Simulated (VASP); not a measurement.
# LaZn4Ge2 (a cell with a defect) in VASP: further runs

Runs on LaZn4Ge2 (a cell with a defect). Level: PBE. Tasks: single point.

All numbers are computed with VASP 6.6.1; they aren't measurements. Logs are shortened: lines on timing, memory, paths and dates and some standing lists are left out, and cuts for length are marked.

### Step 1. The cell of the first run

The cell holds a defect, 21 atoms: a = 7.772 Å, b = 7.772 Å, c = 8.368 Å, α = 90.00°, β = 90.00°, γ = 120.00°.

### Step 2. Single point, PBE

Contents of INCAR:

```
ALGO = Normal
EDIFF = 1E-6
ENCUT = 520
GGA = PE
ISIF = 2
ISMEAR = 1
LASPH = T
LCHARG = T
LELF = T
LREAL = Auto
LUSENCCL = F
LVHAR = T
LWAVE = F
NBANDS = 146
NELM = 100
PREC = Accurate
SIGMA = 0.15
```

Contents of KPOINTS:

```
k-points
0
Gamma
  2 2 2
```

Contents of POSCAR:

```
LaZn4Ge2
1.0
    7.7724195400      0.0000008900      0.0000000000
   -3.8862090000      6.7311132200      0.0000000000
    0.0000000000      0.0000000000      8.3676900000
Zn Ge La
12 6 3
Direct
    0.1803117782     -0.0154289725     -0.0002068671
    0.8032558470      0.8201994387     -0.0001998162
    0.0158760334      0.1972846010     -0.0001870289
    0.7083794658      0.0044275543      0.2465323166
    0.2949811649      0.2920633888      0.2464992130
   -0.0039427351      0.7055473364      0.2465761757
    0.2064377211      0.0293135489      0.4998219341
    0.8218697962      0.7938563940      0.4997850064
   -0.0290374796      0.1785798257      0.4998007813
    0.7084124255      0.0044355768      0.7530682901
    0.2950287549      0.2920785423      0.7531088030
   -0.0038964540      0.7055688782      0.7530195311
    0.3725934061      0.0002409213      0.2519710936
    0.6265327938      0.6279103180      0.2519320147
    0.0003489897      0.3739558253      0.2520043166
    0.3726386746      0.0002406241      0.7476427784
    0.6265786171      0.6279250258      0.7476510244
    0.0003754670      0.3739506256      0.7475937804
    0.3331541705      0.6673524210     -0.0001992187
    0.6665257060      0.3340284635     -0.0001912117
    0.3332268806      0.6673987729      0.4998014984
```

Potentials or basis: VASP PAW PBE potentials, release 64 (Zn, Ge_d, La).

Command:

```sh
$ cat potpaw_PBE.64/Zn/POTCAR potpaw_PBE.64/Ge_d/POTCAR potpaw_PBE.64/La/POTCAR > POTCAR
$ mpirun -np 1 vasp_std > vasp.out
```

OUTCAR:

```text
EDIFF = 1E-6
   ENCUT = 520
   GGA = PE
   ISIF = 2
   ISMEAR = 1
   LASPH = T
   LREAL = Auto
   NELM = 100
   PREC = Accurate

 ion  position               nearest neighbor table
   1  0.180  0.985  1.000-   2 2.54   3 2.55  13 2.55  16 2.55  12 2.81   6 2.81  11 2.94   5 2.94
                            19 3.23
   2  0.803  0.820  1.000-   1 2.54   3 2.55  17 2.55  14 2.55  10 2.81   4 2.81   6 2.94  12 2.94
                            19 3.23
   3  0.016  0.197  1.000-   2 2.55   1 2.55  15 2.55  18 2.55   5 2.81  11 2.81  10 2.94   4 2.94
                            19 3.23
   4  0.708  0.004  0.247-  13 2.59  15 2.62  14 2.67   9 2.78   2 2.81   3 2.94
   5  0.295  0.292  0.246-  14 2.59  13 2.62  15 2.67   7 2.78   3 2.81   1 2.94
   6  0.996  0.706  0.247-  15 2.59  14 2.62  13 2.67   8 2.78   1 2.81   2 2.94
   7  0.206  0.029  0.500-  16 2.51  13 2.51   8 2.61   9 2.61  11 2.78   5 2.78
   8  0.822  0.794  0.500-  17 2.51  14 2.51   7 2.61   9 2.61   6 2.78  12 2.78
   9  0.971  0.179  0.500-  18 2.51  15 2.51   7 2.61   8 2.61  10 2.78   4 2.78
  10  0.708  0.004  0.753-  16 2.59  18 2.62  17 2.67   9 2.78   2 2.81   3 2.94
  11  0.295  0.292  0.753-  17 2.59  16 2.62  18 2.67   7 2.78   3 2.81   1 2.94
  12  0.996  0.706  0.753-  18 2.59  17 2.62  16 2.67   8 2.78   1 2.81   2 2.94
  13  0.373  0.000  0.252-   7 2.51   1 2.55   4 2.59   5 2.62   6 2.67  21 3.21  19 3.23  20 3.24

  14  0.627  0.628  0.252-   8 2.51   2 2.55   5 2.59   6 2.62   4 2.67  21 3.21  19 3.23  20 3.24

  15  0.000  0.374  0.252-   9 2.51   3 2.55   6 2.59   4 2.62   5 2.67  21 3.21  19 3.23  20 3.24

  16  0.373  0.000  0.748-   7 2.51   1 2.55  10 2.59  11 2.62  12 2.67  21 3.21  19 3.23  20 3.24

  17  0.627  0.628  0.748-   8 2.51   2 2.55  11 2.59  12 2.62  10 2.67  21 3.21  19 3.23  20 3.24

  18  0.000  0.374  0.748-   9 2.51   3 2.55  12 2.59  10 2.62  11 2.67  21 3.21  19 3.23  20 3.24

  19  0.333  0.667  1.000-   1 3.23   3 3.23   2 3.23  14 3.23  17 3.23  18 3.23  15 3.23  16 3.23
                            13 3.23
  20  0.667  0.334  1.000-  16 3.24  14 3.24  13 3.24  17 3.24  15 3.24  18 3.24
  21  0.333  0.667  0.500-  14 3.21  17 3.21  18 3.21  15 3.21  16 3.21  13 3.21

  LATTYP: Found a hexagonal cell.
 ALAT       =     7.7724195400
 C/A-ratio  =     1.0765875358

  Lattice vectors:

 A1 = (   7.7724195400,   0.0000008900,   0.0000000000)
 A2 = (  -3.8862090000,   6.7311132200,   0.0000000000)
 A3 = (   0.0000000000,   0.0000000000,   8.3676900000)

Analysis of symmetry for initial positions (statically):
=====================================================================
 Subroutine PRICEL returns:
 Original cell was already a primitive cell.

 Routine SETGRP: Setting up the symmetry group for a
 hexagonal supercell.

 Subroutine GETGRP returns: Found  1 space group operations
 (whereof  1 operations were pure point group operations)
 out of a pool of 24 trial point group operations.

The static configuration has the point symmetry C_1 .

Analysis of symmetry for dynamics (positions and initial velocities):
=====================================================================
 Subroutine PRICEL returns:
 Original cell was already a primitive cell.

 Routine SETGRP: Setting up the symmetry group for a
 hexagonal supercell.

 Subroutine GETGRP returns: Found  1 space group operations
 (whereof  1 operations were pure point group operations)
 out of a pool of 24 trial point group operations.

The dynamic configuration has the point symmetry C_1 .

 Subroutine INISYM returns: Found  1 space group operations
 (whereof  1 operations are pure point group operations),
 and found     1 'primitive' translations

----------------------------------------------------------------------------------------

                                     Primitive cell

  volume of cell :     437.7728

  direct lattice vectors                    reciprocal lattice vectors
     7.772419540  0.000000890  0.000000000     0.128660056  0.074281898 -0.000000000
    -3.886209000  6.731113220  0.000000000    -0.000000017  0.148563826  0.000000000
     0.000000000  0.000000000  8.367690000     0.000000000 -0.000000000  0.119507295

  length of vectors
     7.772419540  7.772419544  8.367690000     0.148563826  0.148563826  0.119507295

  position of ions in fractional coordinates (direct lattice)
     0.180311778  0.984571028  0.999793133
     0.803255847  0.820199439  0.999800184
     0.015876033  0.197284601  0.999812971
     0.708379466  0.004427554  0.246532317
     0.294981165  0.292063389  0.246499213
     0.996057265  0.705547336  0.246576176
[... 13 lines left out ...]
     0.666525706  0.334028463  0.999808788
     0.333226881  0.667398773  0.499801498

  ion indices of the primitive-cell ions
   primitive index   ion index
                 1           1
                 2           2
                 3           3
                 4           4
                 5           5
                 6           6
[... 13 lines left out ...]
                20          20
                21          21

----------------------------------------------------------------------------------------

 KPOINTS: k-points

Automatic generation of k-mesh.
 Grid dimensions read from file:
 generate k-points for:    2    2    2

 Generating k-lattice:

  Cartesian coordinates                     Fractional coordinates (reciprocal lattice)
     0.064330028  0.037140949 -0.000000000     0.500000000  0.000000000  0.000000000
    -0.000000009  0.074281913  0.000000000     0.000000000  0.500000000  0.000000000
     0.000000000 -0.000000000  0.059753648     0.000000000  0.000000000  0.500000000

  Length of vectors
     0.074281913  0.074281913  0.059753648

  Shift w.r.t. Gamma in fractional coordinates (k-lattice)
     0.000000000  0.000000000  0.000000000

 Subroutine IBZKPT returns following result:
 ===========================================

 Found      8 irreducible k-points:

 Following reciprocal coordinates:
            Coordinates               Weight
  0.000000  0.000000  0.000000      1.000000
  0.500000  0.000000  0.000000      1.000000
  0.000000  0.500000  0.000000      1.000000
  0.500000  0.500000  0.000000      1.000000
  0.000000  0.000000  0.500000      1.000000
  0.500000  0.000000  0.500000      1.000000
  0.000000  0.500000  0.500000      1.000000
  0.500000  0.500000  0.500000      1.000000
   k-points           NKPTS =      8   k-points in BZ     NKDIM =      8   number of bands    NBANDS=    146
   number of dos      NEDOS =    301   number of ions     NIONS =     21
   total plane-waves  NPLWV = 230400
   dimension x,y,z NGX =    60 NGY =   60 NGZ =   64
   dimension x,y,z NGXF=   120 NGYF=  120 NGZF=  128
   ions per type =              12   6   3
   NGX,Y,Z   is equivalent  to a cutoff of  12.83, 12.83, 12.72 a.u.
   NGXF,Y,Z  is equivalent  to a cutoff of  25.67, 25.67, 25.43 a.u.
 SYSTEM =  unknown system
   PREC   = accura    normal or accurate (medium, high low for compatibility)
   ISTART =      0    job   : 0-new  1-cont  2-samecut
   ICHARG =      2    charge: 1-file 2-atom 10-const
   ISPIN  =      1    spin polarized calculation?
   LNONCOLLINEAR =      F non collinear calculations
   LSORBIT =      F    spin-orbit coupling
   LASPH  =      T    aspherical Exc in radial PAW
   ENCUT  =  520.0 eV  38.22 Ry    6.18 a.u.  14.45 14.45 15.56*2*pi/ulx,y,z
   NELM   =    100;   NELMIN=  2; NELMDL= -5     # of ELM steps
   EDIFF  = 0.1E-05   stopping-criterion for ELM
   LREAL  =      T    real-space projection
   EDIFFG = 0.1E-04   stopping-criterion for IOM
   NSW    =      0    number of steps for IOM
   IBRION =     -1    ionic relax: 0-MD 1-quasi-New 2-CG
   NFREE  =      0    steps in history (QN), initial steepest desc. (CG)
   ISIF   =      2    stress and relaxation
   ISYM   =      2    0-nonsym 1-usesym 2-fastsym
   POTIM  = 0.5000    time-step for ionic-motion
   TEBEG  =    0.0;   TEEND  =   0.0 temperature during run
   PSTRESS=    0.0 pullay stress
   NELECT =     261.0000    total number of electrons
   NUPDOWN=      -1.0000    fix difference up-down
   EMIN   =  10.00;   EMAX   =-10.00  energy-range for DOS
   EFERMI =   0.00;   METHOD = LEGACY
   ISMEAR =     1;   SIGMA  =   0.15  broadening in eV -4-tet -1-fermi 0-gaus
   EFERMI_NEDOS =   21; number of points for ismear=-14 and -15
   IALGO  =     38    algorithm
   IMIX   =      4    mixing-type and parameters
     AMIX     =   0.40;   BMIX     =  1.00
     AMIX_MAG =   1.60;   BMIX_MAG =  1.00
  volume/ion in A,a.u.               =      20.85       140.68
  Fermi-wavevector in a.u.,A,eV,Ry     =   1.377861  2.603780 25.830675  1.898501
  Thomas-Fermi vector in A             =   2.502976
   LORBIT       =      0    0 simple, 1 ext, 2 COOP (PROOUT), +10 PAW based schemes
   GGA     = PE    functional components
   LHFCALC =     F    Hartree Fock is set to
   AEXX    =    0.0000 exact exchange contribution
   IVDW    =     0    specifies the selected vdW correction
   LEPSILON=     F    determine dielectric tensor
   LRPA    =     F    only Hartree local field effects (RPA)
 non-spin polarized calculation
 Methfessel and Paxton  Order N= 1 SIGMA  =   0.15
  energy-cutoff  :      520.00
  volume of cell :      437.77
 maximum number of plane-waves:     11800
 NGX is ok and might be reduce to    60
   NGX = 29   NGY = 29   NGZ = 31

 number of electron     260.9999981 magnetization

 Free energy of the ion-electron system (eV)
  ---------------------------------------------------
  ext. energy  EPLUGINS =         0.00000000
  ---------------------------------------------------
  free energy    TOTEN  =       -61.32172416 eV

  energy without entropy =      -61.32569144  energy(sigma->0) =      -61.32304658

 E-fermi :   4.4624     XC(G=0): -10.4010

 val. band max:        4.4036722597   @ k =   0.0000   0.5000   0.5000
 cond. band min:       4.6240158888   @ k =   0.5000   0.0000   0.5000
 fundamental gap:      0.2203436291
 Fermi energy:         4.4623642618

 k-point     1 :       0.0000    0.0000    0.0000
  band No.  band energies     occupation
      1     -28.4434      2.00000
      2     -28.2806      2.00000
      3     -28.1997      2.00000
      4     -19.6711      2.00000
      5     -19.6710      2.00000
      6     -19.6706      2.00000
[... 134 lines left out ...]
    141       6.0994     -0.00000
    142       6.1137     -0.00000

 k-point     2 :       0.5000    0.0000    0.0000
  band No.  band energies     occupation
      1     -28.4432      2.00000
      2     -28.2806      2.00000
      3     -28.1998      2.00000
      4     -19.6718      2.00000
      5     -19.6710      2.00000
      6     -19.6706      2.00000
[... 1004 lines left out ...]
    141       6.2734     -0.00000
    142       6.2824     -0.00000
 [bands above 142 left out]

------------------------ aborting loop because EDIFF is reached ----------------------------------------

  FORCE on cell =-STRESS in cart. coord.  units (eV):
  Direction    XX          YY          ZZ          XY          YZ          ZX
  --------------------------------------------------------------------------------------
  -------------------------------------------------------------------------------------
  Total       -5.1421985     -5.1479862     -1.0796691      0.0008253      0.0016143      0.0011625
  in kB      -18.8196124    -18.8407946     -3.9514138      0.0030204      0.0059081      0.0042546
  external PRESSURE =     -13.8706069 kB  Pullay stress =       0.0000000 kB

 VOLUME and BASIS-vectors are now :
 -----------------------------------------------------------------------------
  energy-cutoff  :      520.00
  volume of cell :      437.77
      direct lattice vectors                 reciprocal lattice vectors
     7.772419540  0.000000890  0.000000000     0.128660056  0.074281898 -0.000000000
    -3.886209000  6.731113220  0.000000000    -0.000000017  0.148563826  0.000000000
     0.000000000  0.000000000  8.367690000     0.000000000 -0.000000000  0.119507295

 POSITION                                       TOTAL-FORCE (eV/Angst)
 -----------------------------------------------------------------------------------
     -2.42479      6.62726      8.36596         0.006302     -0.001087      0.000365
      3.05578      5.52086      8.36602        -0.005584     -0.005100     -0.000169
     -0.64329      1.32795      8.36613        -0.000589      0.006515     -0.000451
      5.48862      0.02980      2.06291        -0.002964     -0.001061      0.014981
      1.15770      1.96591      2.06263         0.001424      0.003644      0.015498
      4.99987      4.74912      2.06327         0.003074     -0.003514      0.014610
[... 13 lines left out ...]
      3.88241      2.24838      8.36609        -0.001305      0.002474     -0.000783
     -0.00367      4.49234      4.18218        -0.001244     -0.000690     -0.000161
 -----------------------------------------------------------------------------------
    total drift:                               -0.005603      0.005864     -0.001698

  FREE ENERGIE OF THE ION-ELECTRON SYSTEM (eV)
  ---------------------------------------------------
  free  energy   TOTEN  =       -61.3217241555 eV

  energy  without entropy=      -61.3256914379  energy(sigma->0) =      -61.32304658
```

Wall time 2.5 min (1 × NVIDIA H100 80GB with 1 thread of AMD EPYC 7R13 (Zen 3), shared host); peak memory 1.6 GiB.

Results:

| Property | Result |
| --- | --- |
| Free energy | -61.3217 eV |
| Pressure | -1.4 GPa |
| Largest force | 0.020 eV/Å |
| Band gap on the k mesh | zero (an odd number of electrons rules out a gap without spin polarisation) |

Forces on the atoms (eV/Å):
```
Zn   0.006 -0.001  0.000
Zn  -0.006 -0.005  0.000
Zn  -0.001  0.007  0.000
Zn  -0.003 -0.001  0.015
Zn   0.001  0.004  0.015
Zn   0.003 -0.004  0.015
Zn  -0.003 -0.001  0.000
Zn  -0.001  0.004  0.000
Zn   0.005 -0.003  0.000
Zn  -0.003 -0.001 -0.015
Zn   0.001  0.004 -0.015
Zn   0.003 -0.004 -0.015
Ge   0.018  0.001 -0.006
Ge  -0.007 -0.016 -0.005
Ge  -0.010  0.014 -0.007
Ge   0.017  0.001  0.006
Ge  -0.008 -0.016  0.005
Ge  -0.010  0.015  0.008
La  -0.002  0.001  0.000
La  -0.001  0.002 -0.001
La  -0.001 -0.001  0.000
```

Caveat: the k points lie up to 0.47 Å⁻¹ apart, too coarse for converged energies and pressures of a metal; spin-orbit coupling is left out, which moves the levels of the heavy elements.

### Step 3. Single point, PBE

Contents of INCAR:

```
SYSTEM = LaZn4Ge2
  ALGO = Normal
  EDIFF = 1E-6
  ENCUT = 520
  GGA = PE
  ISIF = 2
  ISMEAR = 1
  LASPH = .True.
  LCHARG = .True.
  LELF = .True.
  LREAL = Auto
  LUSENCCL = .False.
  LVHAR = .True.
  LWAVE = .False.
  NBANDS = 146
  NELM = 100
  PREC = Accurate
  SIGMA = 0.15
```

Contents of KPOINTS:

```
k-points
0
Gamma
  2 2 2
  0 0 0
```

Contents of POSCAR:

```
LaZn4Ge2
1.0
    7.7724195400      0.0000008900      0.0000000000
   -3.8862090000      6.7311132200      0.0000000000
    0.0000000000      0.0000000000      8.3676900000
Zn Ge La
12 6 3
Direct
    0.1993260362      0.0117442420     -0.0055980802
    0.8114771305      0.8012391267     -0.0056081188
   -0.0112126343      0.1890142044     -0.0056428955
    0.7743946112      0.0152984072      0.2497554283
    0.2393143584      0.2258449290      0.2497554283
   -0.0144915343      0.7610475185      0.2497560259
    0.1993247390      0.0117421621      0.5051098929
    0.8114758492      0.8012401666      0.5051196925
   -0.0112119167      0.1890143530      0.5051527961
    0.7075372046      0.0049011760      0.7497535162
    0.2964535611      0.2929614570      0.7497537552
   -0.0044563224      0.7040322825      0.7497545918
    0.3462078415     -0.0563048482      0.2497550698
    0.5966193912      0.6547275800      0.2497549503
    0.0566576036      0.4038773173      0.2497544723
    0.3755544668      0.0064064686      0.7497556673
    0.6299022734      0.6249035341      0.7497555478
   -0.0059745955      0.3705762960      0.7497549503
    0.3331349929      0.6672793276     -0.0117707515
    0.6663678017      0.3342324417      0.2497555478
    0.3331345870      0.6672790305      0.5112799351
```

Potentials or basis: VASP PAW PBE potentials, release 64 (Zn, Ge_d, La).

Command:

```sh
$ cat potpaw_PBE.64/Zn/POTCAR potpaw_PBE.64/Ge_d/POTCAR potpaw_PBE.64/La/POTCAR > POTCAR
$ mpirun -np 1 vasp_std > vasp.out
```

Wall time 5.5 min (1 × NVIDIA H100 80GB with 1 thread of Intel Xeon Platinum 8481C at 2.70GHz (Sapphire Rapids), shared host); peak memory 1.6 GiB.

It converged, with:

```
Free energy            : -57.9822 eV
Pressure               : 2.6 GPa
Largest force          : 0.060 eV/Å
Band gap on the k mesh : zero (an odd number of electrons rules out a gap without spin polarisation)
```

Forces on the atoms (eV/Å):
```
Zn  -0.002  0.004  0.004
Zn   0.005  0.000  0.005
Zn  -0.003 -0.005  0.004
Zn  -0.016  0.000  0.000
Zn   0.008  0.014  0.000
Zn   0.009 -0.014  0.000
Zn  -0.002  0.004 -0.004
Zn   0.005  0.000 -0.005
Zn  -0.003 -0.005 -0.004
Zn  -0.014  0.008  0.000
Zn   0.014  0.008  0.000
Zn   0.000 -0.017  0.000
Ge   0.035  0.002  0.000
Ge  -0.016 -0.032  0.000
Ge  -0.019  0.029  0.000
Ge   0.053  0.027  0.000
Ge  -0.003 -0.060  0.000
Ge  -0.051  0.033  0.000
La  -0.001  0.000  0.043
La  -0.001  0.002  0.000
La  -0.001  0.000 -0.043
```

Stress tensor (GPa, compression positive):
```
3.68 0.00 0.00
0.00 3.70 0.00
0.00 0.00 0.56
```

Levels at points of the mesh, in eV from the Fermi level:
```csv
k point,band 126,band 127,band 128,band 129,band 130,band 131,band 132,band 133,band 134,band 135
"(0.00, 0.00, 0.00)",-0.53,-0.53,-0.45,-0.37,-0.37,0.36,0.65,1.09,1.09,1.19
"(0.50, 0.00, 0.00)",-1.04,-0.75,-0.43,-0.39,-0.31,-0.20,0.58,0.85,1.13,1.26
"(0.00, 0.50, 0.00)",-1.04,-0.75,-0.43,-0.39,-0.31,-0.20,0.57,0.84,1.13,1.26
"(0.50, 0.50, 0.00)",-1.04,-0.75,-0.43,-0.39,-0.31,-0.20,0.57,0.85,1.13,1.26
"(0.00, 0.00, 0.50)",-0.80,-0.62,-0.38,-0.26,-0.26,-0.13,-0.13,0.29,0.73,1.59
"(0.50, 0.00, 0.50)",-1.20,-0.76,-0.70,-0.20,-0.02,0.25,0.57,0.79,0.98,1.18
"(0.00, 0.50, 0.50)",-1.19,-0.76,-0.70,-0.19,-0.02,0.24,0.57,0.79,0.98,1.18
"(0.50, 0.50, 0.50)",-1.20,-0.76,-0.70,-0.20,-0.02,0.25,0.57,0.79,0.98,1.18
```

Caveat: the k points lie up to 0.47 Å⁻¹ apart, too coarse for converged energies and pressures of a metal; spin-orbit coupling is left out, which moves the levels of the heavy elements.

The gap in the log of VASP goes by the Fermi energy; the results here count the filled bands.